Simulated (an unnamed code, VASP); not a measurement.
TaF3 in VASP and in the unnamed code

```
CELL_PARAMETERS angstrom
4.08331 0.00000 0.00000
0.00000 4.08331 0.00000
0.00000 0.00000 4.16665
ATOMIC_POSITIONS crystal
Ta 0.00000 0.00000 0.00000
F 0.00000 0.50000 0.00000
F 0.50000 0.00000 0.00000
F 0.00000 0.00000 0.50000
```

Alike in both runs: task single point; functional LDA; k mesh 8 × 8 × 8; occupations fermi-dirac, width 0.15 eV; no spin polarisation.

|  | VASP | unnamed code |
| --- | --- | --- |
| version | VASP 6.6.1 | unnamed code |
| potentials or method | VASP PAW LDA potentials, release 64 (Ta_pv, F), cutoff 600 eV | plane waves, PAW |
| valence electrons in the cell | 32 | 34 |

```csv
,VASP,unnamed code,unnamed code less VASP
pressure (GPa),-5.8,-5.9,-0.18
"traceless stress, the component that is largest in VASP (GPa)",-3.02,-2.97,+0.054
```

LDA's correlation is that of Perdew and Zunger in VASP and of Perdew and Wang (1992) in the unnamed code. VASP's potentials hold 32 valence electrons a cell and the unnamed code's 34, so a difference there can come from the potentials and not from the codes.

Neither program's run includes spin-orbit coupling.
